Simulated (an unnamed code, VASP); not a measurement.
## One calculation of NbBiF, two programs

```
Nb Bi F
1.0
     4.22136    0.00000    0.00000
    -2.11068    3.65581    0.00000
     0.00000    0.00000    4.56332
Nb Bi F
1 1 1
Direct
  0.33333 0.66667 0.53556
  0.66667 0.33333 0.45770
  0.00000 0.00000 0.00674
```

Change from the starting cell: species swapped into the BaInGe type (P3m1, No. 156).

Alike in both runs: task relaxation of cell and atoms; functional PBE; k mesh 6 × 6 × 4; occupations gaussian, width 0.1 eV; collinear spin.

|  | VASP | unnamed code |
| --- | --- | --- |
| version | VASP 6.6.1 | unnamed code |
| potentials or method | VASP PAW PBE potentials, release 64 (Nb_sv, Bi_d, F) | scalar-relativistic, plane waves, PAW |
| plane-wave cutoff (eV) | 600 | 420 |
| valence electrons in the cell | 35 | 35 |

|  | VASP | unnamed code | unnamed code less VASP |
| --- | --- | --- | --- |
| gap on the k mesh at the Fermi level, each at its own relaxed structure (eV) | none | none | - |
| net moment per atom (μB) | 0.24 | 0.24 | 0.000 |
| size of the moment on the site where the two differ most (μB) | 0.64 | 0.51 | -0.132 |
| relaxed volume (Å³/atom) | 18.32 | 18.42 | +0.105 |
| relaxed length of the cell vector where the two differ most in proportion (Å) | 3.738 | 3.753 | +0.0148 |

Site moments also hang on the region over which each program counts them. A gap of «none» marks a metal or a gap that the smearing closes. The unnamed code's warnings: no starting moments.

Spin-orbit coupling is off throughout. Noted on VASP's run: the volume moved by over 15 %.

Run times:

- unnamed code: 101 s of wall time on 1 thread of an Arm Neoverse V2, started by `dft run input.yaml --threads 1 --pin off --max-ram 2560MiB --backend cpu --events-out ev --progress --plain --runs-dir out`.

Each time is that of a single run on a host shared with other jobs, which can slow it. The unnamed code's time covers its whole relaxation, of 12 steps. The unnamed code was a development build.
